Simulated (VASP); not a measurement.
# Ru (P6_3/mmc) in VASP: single point with PBE

Aim: the single point of Ru with PBE.

Program: VASP 6.6.1. These are calculated values, not measurements. Logs are shortened: lines on timing, memory, paths and dates and some standing lists are left out, and cuts for length are marked.

## Step 1: The cell of the first run

Symmetry: P6_3/mmc, No. 194, hexagonal system. The conventional cell has a = 2.787 Å, b = 2.787 Å, c = 4.410 Å, α = 90.00°, β = 90.00°, γ = 120.00°. Ru (site symmetry -6m2) has 12 Ru at 2.73 to 2.79 Å within 3.6 Å.

## Step 2: Single point, PBE (strain +0.030 along x and y, +0.030 along z)

File INCAR:

```
SYSTEM = Ru
PREC = Accurate
ENCUT = 500
EDIFF = 1E-6
ISMEAR = 0
SIGMA = 0.15
LREAL = .False.
LASPH = .True.
NELM = 120
ALGO = Normal
ISIF = 2
LWAVE = .False.
LCHARG = .True.
GGA = PE
LELF = .True.
LVHAR = .True.
NBANDS = 21
GGA_COMPAT = .False.
```

File KPOINTS:

```
Automatic mesh
0
Gamma
  24 24 12
  0 0 0
```

File POSCAR:

```
Ru
1.0
    2.7869733142      0.0000000000      0.0000000000
   -1.3934866571      2.4135896898      0.0000000000
    0.0000000000      0.0000000000      4.4103570000
Ru
2
Direct
    0.3333333333      0.6666666667      0.2500000000
    0.6666666667      0.3333333333      0.7500000000
```

Potentials or basis: VASP PAW PBE potentials, release 64 (Ru_pv).

Started as:

```console
$ cat potpaw_PBE.64/Ru_pv/POTCAR > POTCAR
$ mpirun -np 1 vasp_std > vasp.out
```

OUTCAR:

```text
SYSTEM = Ru
   PREC = Accurate
   ENCUT = 500
   EDIFF = 1E-6
   ISMEAR = 0
   LREAL = .False.
   LASPH = .True.
   NELM = 120
   ISIF = 2
   GGA = PE

 ion  position               nearest neighbor table
   1  0.333  0.667  0.250-   2 2.73   2 2.73   2 2.73   2 2.73   2 2.73   2 2.73
   2  0.667  0.333  0.750-   1 2.73   1 2.73   1 2.73   1 2.73   1 2.73   1 2.73

  LATTYP: Found a hexagonal cell.
 ALAT       =     2.7869733142
 C/A-ratio  =     1.5824898565

  Lattice vectors:

 A1 = (   2.7869733142,   0.0000000000,   0.0000000000)
 A2 = (  -1.3934866571,   2.4135896898,   0.0000000000)
 A3 = (   0.0000000000,   0.0000000000,   4.4103570000)

Analysis of symmetry for initial positions (statically):
=====================================================================
 Subroutine PRICEL returns:
 Original cell was already a primitive cell.

 Routine SETGRP: Setting up the symmetry group for a
 hexagonal supercell.

 Subroutine GETGRP returns: Found 24 space group operations
 (whereof 12 operations were pure point group operations)
 out of a pool of 24 trial point group operations.

The static configuration has the point symmetry D_3d.
 The point group associated with its full space group is D_6h.

Analysis of symmetry for dynamics (positions and initial velocities):
=====================================================================
 Subroutine PRICEL returns:
 Original cell was already a primitive cell.

 Routine SETGRP: Setting up the symmetry group for a
 hexagonal supercell.

 Subroutine GETGRP returns: Found 24 space group operations
 (whereof 12 operations were pure point group operations)
 out of a pool of 24 trial point group operations.

The dynamic configuration has the point symmetry D_3d.
 The point group associated with its full space group is D_6h.

 Subroutine INISYM returns: Found 24 space group operations
 (whereof 12 operations are pure point group operations),
 and found     1 'primitive' translations

----------------------------------------------------------------------------------------

                                     Primitive cell

  volume of cell :      29.6668

  direct lattice vectors                    reciprocal lattice vectors
     2.786973314  0.000000000  0.000000000     0.358812191  0.207160315  0.000000000
    -1.393486657  2.413589690  0.000000000     0.000000000  0.414320630  0.000000000
     0.000000000  0.000000000  4.410357000     0.000000000  0.000000000  0.226739015

  length of vectors
     2.786973314  2.786973314  4.410357000     0.414320630  0.414320630  0.226739015

[... 79 lines left out ...]
   NELM   =    120;   NELMIN=  2; NELMDL= -5     # of ELM steps
   EDIFF  = 0.1E-05   stopping-criterion for ELM
   LREAL  =      F    real-space projection
   EDIFFG = 0.1E-04   stopping-criterion for IOM
   NSW    =      0    number of steps for IOM
   IBRION =     -1    ionic relax: 0-MD 1-quasi-New 2-CG
   NFREE  =      0    steps in history (QN), initial steepest desc. (CG)
   ISIF   =      2    stress and relaxation
   ISYM   =      2    0-nonsym 1-usesym 2-fastsym
   POTIM  = 0.5000    time-step for ionic-motion
   TEBEG  =    0.0;   TEEND  =   0.0 temperature during run
   PSTRESS=    0.0 pullay stress
   NELECT =      28.0000    total number of electrons
   NUPDOWN=      -1.0000    fix difference up-down
   EMIN   =  10.00;   EMAX   =-10.00  energy-range for DOS
   EFERMI =   0.00;   METHOD = LEGACY
   ISMEAR =     0;   SIGMA  =   0.15  broadening in eV -4-tet -1-fermi 0-gaus
   EFERMI_NEDOS =   21; number of points for ismear=-14 and -15
   IALGO  =     38    algorithm
   IMIX   =      4    mixing-type and parameters
     AMIX     =   0.40;   BMIX     =  1.00
     AMIX_MAG =   1.60;   BMIX_MAG =  1.00
  volume/ion in A,a.u.               =      14.83       100.10
  Fermi-wavevector in a.u.,A,eV,Ry     =   1.605847  3.034611 35.085952  2.578745
  Thomas-Fermi vector in A             =   2.702128
   LORBIT       =      0    0 simple, 1 ext, 2 COOP (PROOUT), +10 PAW based schemes
   GGA     = PE    functional components
   LHFCALC =     F    Hartree Fock is set to
   AEXX    =    0.0000 exact exchange contribution
   IVDW    =     0    specifies the selected vdW correction
   LEPSILON=     F    determine dielectric tensor
   LRPA    =     F    only Hartree local field effects (RPA)
 non-spin polarized calculation
 Gauss-broadening in eV      SIGMA  =   0.15
  energy-cutoff  :      500.00
  volume of cell :       29.67
 maximum number of plane-waves:       774
   NGX = 11   NGY = 11   NGZ = 17

 number of electron      27.9999991 magnetization

 Free energy of the ion-electron system (eV)
  ---------------------------------------------------
  ext. energy  EPLUGINS =         0.00000000
  ---------------------------------------------------
  free energy    TOTEN  =       -18.33797587 eV

  energy without entropy =      -18.31545028  energy(sigma->0) =      -18.32671308

 E-fermi :  11.2980     XC(G=0): -13.5771

 val. band max:       11.2915956522   @ k =   0.2917   0.1667   0.2500
 cond. band min:      11.3001541450   @ k =   0.2917   0.0833   0.0000
 fundamental gap:      0.0085584928
 Fermi energy:        11.2979722525

 k-point     1 :       0.0000    0.0000    0.0000
  band No.  band energies     occupation
      1     -32.0534      2.00000
      2     -31.3599      2.00000
      3     -31.3599      2.00000
      4     -31.2311      2.00000
      5     -31.2311      2.00000
      6     -31.2029      2.00000
[... 565 lines left out ...]
     20      21.8247      0.00000
     21      21.8336      0.00000

 [... further k-points ...]

------------------------ aborting loop because EDIFF is reached ----------------------------------------

  FORCE on cell =-STRESS in cart. coord.  units (eV):
  Direction    XX          YY          ZZ          XY          YZ          ZX
  --------------------------------------------------------------------------------------
  -------------------------------------------------------------------------------------
  Total       -3.4548846     -3.4548846     -3.9094626      0.0000000     -0.0000000      0.0000000
  in kB     -186.5838858   -186.5838858   -211.1337446      0.0000000     -0.0000000      0.0000000
  external PRESSURE =    -194.7671720 kB  Pullay stress =       0.0000000 kB

 VOLUME and BASIS-vectors are now :
 -----------------------------------------------------------------------------
  energy-cutoff  :      500.00
  volume of cell :       29.67
      direct lattice vectors                 reciprocal lattice vectors
     2.786973314  0.000000000  0.000000000     0.358812191  0.207160315  0.000000000
    -1.393486657  2.413589690  0.000000000     0.000000000  0.414320630  0.000000000
     0.000000000  0.000000000  4.410357000     0.000000000  0.000000000  0.226739015

 POSITION                                       TOTAL-FORCE (eV/Angst)
 -----------------------------------------------------------------------------------
     -0.00000      1.60906      1.10259        -0.000000     -0.000000      0.000000
      1.39349      0.80453      3.30777         0.000000      0.000000      0.000000
 -----------------------------------------------------------------------------------
    total drift:                               -0.000000      0.000000     -0.000000

  FREE ENERGIE OF THE ION-ELECTRON SYSTEM (eV)
  ---------------------------------------------------
  free  energy   TOTEN  =       -18.3379758728 eV

  energy  without entropy=      -18.3154502825  energy(sigma->0) =      -18.32671308
```

OSZICAR:

```text
N       E                     dE             d eps       ncg     rms          rms(c)
DAV:   1     0.278315112270E+03    0.27832E+03   -0.17208E+04 18014   0.142E+03
DAV:   2    -0.141538874664E+02   -0.29247E+03   -0.28373E+03 18479   0.432E+02
DAV:   3    -0.197241039154E+02   -0.55702E+01   -0.55299E+01 20954   0.664E+01
DAV:   4    -0.197670369248E+02   -0.42933E-01   -0.42895E-01 22989   0.554E+00
DAV:   5    -0.197676204136E+02   -0.58349E-03   -0.58057E-03 20621   0.558E-01    0.144E+01
DAV:   6    -0.184015937087E+02    0.13660E+01   -0.33302E+00 20139   0.176E+01    0.309E+00
DAV:   7    -0.183444644904E+02    0.57129E-01   -0.29525E-01 20939   0.388E+00    0.859E-01
DAV:   8    -0.183383443599E+02    0.61201E-02   -0.15145E-02 19615   0.893E-01    0.276E-01
DAV:   9    -0.183379656025E+02    0.37876E-03   -0.92561E-04 20766   0.321E-01    0.317E-02
DAV:  10    -0.183379808323E+02   -0.15230E-04   -0.63679E-05 20285   0.807E-02    0.191E-02
DAV:  11    -0.183379759390E+02    0.48933E-05   -0.13828E-05 20419   0.337E-02    0.173E-03
DAV:  12    -0.183379758728E+02    0.66226E-07   -0.12881E-07 12423   0.383E-03
   1 F= -.18337976E+02 E0= -.18326713E+02  d E =-.225256E-01
```

stdout:

```text
POSCAR found type information on POSCAR Ru
 POSCAR found :  1 types and       2 ions
 scaLAPACK will be used
 LDA part: xc-table for (Slater+PW92), standard interpolation
 POSCAR, INCAR and KPOINTS ok, starting setup
 FFT: planning ... GRIDC
 FFT: planning ... GRID_SOFT
 FFT: planning ... GRID
 WAVECAR not read
 entering main loop
```

Wall time 4.8 min (1 thread of Intel Xeon 8481C, shared host); peak memory 0.29 GiB.

What came out:

```yaml
Free_energy: -18.3380 eV
Pressure: -19.5 GPa
Band_gap_on_the_k_mesh: zero (bands 14 and 15 overlap by 2.75 eV)
```

Caveat: the cell differs from its parent crystal (strain +0.030 along x and y, +0.030 along z); the cell stands under tension.
